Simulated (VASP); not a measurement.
Wanted: the native input for a VASP 6.6.1 run.

* Task: electric field gradients
* Functional: LDA
* Potentials or basis: VASP PAW LDA potentials, release 64 (Zr_sv, B)
* Cutoff: 420 eV
* k mesh: 12 × 12 × 9
* Occupations: fermi-dirac, width 0.05 eV
* Spin: no spin polarisation
* Dipole correction: no
* Further INCAR settings: ALGO = Normal; EDIFF = 1e-08; NBANDS = 16

The structure of ZrB2 lies in POSCAR:

```
ZrB2
1.0
    3.1649998255      0.0000000000      0.0000000000
   -1.5824999128      2.7409702519      0.0000000000
    0.0000000000      0.0000000000      3.4848000000
Zr B
1 2
Direct
    0.0000000000      0.0000000000      0.0000000000
    0.3333333333      0.6666666667      0.5000000000
    0.6666666667      0.3333333333      0.5000000000
```

This cell differs from its parent crystal: zz strain of -1 %.

These files were run (other wordings do the same):

INCAR

```
ALGO = Normal
EDIFF = 1E-8
ENCUT = 420
GGA_COMPAT = False
ISIF = 2
ISMEAR = -1
LASPH = True
LCHARG = False
LEFG = True
LREAL = False
LWAVE = False
NBANDS = 16
NELM = 120
PREC = Accurate
SIGMA = 0.05
```

KPOINTS

```
k-points
0
Gamma
  12 12 9
```

Potentials or basis: VASP PAW LDA potentials, release 64 (Zr_sv, B).

The run is started by

```console
$ cat potpaw_LDA.64/Zr_sv/POTCAR potpaw_LDA.64/B/POTCAR > POTCAR
$ mpirun -np 1 vasp_std > vasp.out
```

Results of the run:

* Pressure: -4.5 GPa
* Band gap on the k mesh: zero (bands 9 and 10 overlap by 1.16 eV)
* Largest electric field gradient by atom: Zr +43.5; B +1.2 V/Å²

Caveat: the cell differs from its parent crystal (zz strain of -1 %); the cell stands under tension; without QUAD_EFG the Cq values of the log hold for a quadrupole moment of 1 mb, not for the nuclei.

Wall time 23 s on 1 thread of Intel Xeon 8481C, with other jobs on the host, peak memory 0.15 GiB.
